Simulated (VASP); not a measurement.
Set up this calculation in VASP 6.6.1, as the native input.

```yaml
Task: single point
Functional: PBEsol
Potentials_or_basis: VASP PAW PBE potentials, release 64 (Al, Ru_pv)
Cutoff: 520 eV
k_mesh: 16 × 16 × 16
Occupations: gaussian, width 0.15 eV
Spin: no spin polarisation
Dipole_correction: no
Further_INCAR_settings: ALGO = Fast; EDIFF = 1e-07; NBANDS = 16
```

The structure of AlRu lies in POSCAR:

```
AlRu
1.0
    2.9916000000      0.0000000000      0.0000000000
    0.0000000000      2.9916000000      0.0000000000
    0.0000000000      0.0000000000      2.9916000000
Al Ru
1 1
Direct
   -0.0709092239     -0.0709092239     -0.2005615724
    0.5000000000      0.5000000000      0.5000000000
```

This cell differs from its parent crystal: atom 1 (Al) moved by (-0.300, -0.600) A along [1 1 0] and z.

The input as run:

INCAR

```
  PREC = Accurate
  ENCUT = 520
  EDIFF = 1E-7
  ISMEAR = 0
  SIGMA = 0.15
  LREAL = F
  LASPH = T
  NELM = 100
  ALGO = Fast
  ISIF = 2
  LWAVE = F
  LCHARG = F
  GGA = PS
  NBANDS = 16
```

KPOINTS

```
Automatic mesh
0
Gamma
  16 16 16
```

Potentials or basis: VASP PAW PBE potentials, release 64 (Al, Ru_pv).

Run with:

```console
$ cat potpaw_PBE.64/Al/POTCAR potpaw_PBE.64/Ru_pv/POTCAR > POTCAR
$ mpirun -np 1 vasp_std > vasp.out
```

It gave:

```json
{
  "Pressure": "32.0 GPa",
  "Largest force": "7.913 eV/Å",
  "Band gap on the k mesh": "zero (an odd number of electrons rules out a gap without spin polarisation)"
}
```

Caveat: the cell differs from its parent crystal (atom 1 (Al) moved by (-0.300, -0.600) A along [1 1 0] and z); the stress differs along the axes, from 11 to 43 GPa; the PAW data sets were made with another functional, which shifts forces and pressure a little.

Run time: 2.6 min on 1 thread of Intel(R) Xeon(R) 6975P-C (Granite Rapids), with other jobs on the host, peak memory 0.52 GiB.
